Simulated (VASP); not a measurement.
A run of VASP 6.6.1 is set up as follows.

INCAR

```
ALGO = Normal
EDIFF = 1E-6
ENCUT = 520
GGA = PS
ISIF = 2
ISMEAR = 0
LASPH = T
LCHARG = T
LELF = T
LREAL = F
LVHAR = T
LWAVE = F
NBANDS = 16
NELM = 60
PREC = Accurate
SIGMA = 0.02
```

File KPOINTS:

```
k-points
0
Gamma
  8 8 6
```

File POSCAR:

```
BP
1.0
    2.2940022660      2.2940022660      0.0000000000
   -2.2595833005      2.2595833005      0.0000000000
    0.0000000000      0.0000000000      4.5040193782
B P
2 2
Direct
    0.0000000000      0.0000000000     -0.0006711870
    0.5000000000      0.5000000000      0.4993288130
    0.5000000000      0.0000000000      0.7506711870
    0.0000000000      0.5000000000      0.2506711870
```

Potentials or basis: VASP PAW PBE potentials, release 64 (B, P).

The run is started by

```bash
$ cat potpaw_PBE.64/B/POTCAR potpaw_PBE.64/P/POTCAR > POTCAR
$ mpirun -np 1 vasp_std > vasp.out
```

Predict the pressure.

-1.7 GPa.

Predict the band gap on the k mesh.

0.94 eV.

Stress tensor (GPa, compression positive):
```
-2.63 -2.76  0.00
-2.76 -2.63  0.00
 0.00  0.00  0.10
```

Caveat: the cell differs from its parent crystal (uniaxial strain along a: +1.5 %, then relaxed in part); the PAW data sets were made with another functional, which shifts forces and pressure a little. A k mesh can miss the band edges.

The PBEsol single point behind this (4 atoms in its input) took 16 s (wall time) on one MPI rank of Intel Xeon 6975P-C (Granite Rapids). The host was shared with other jobs, which can slow a run.
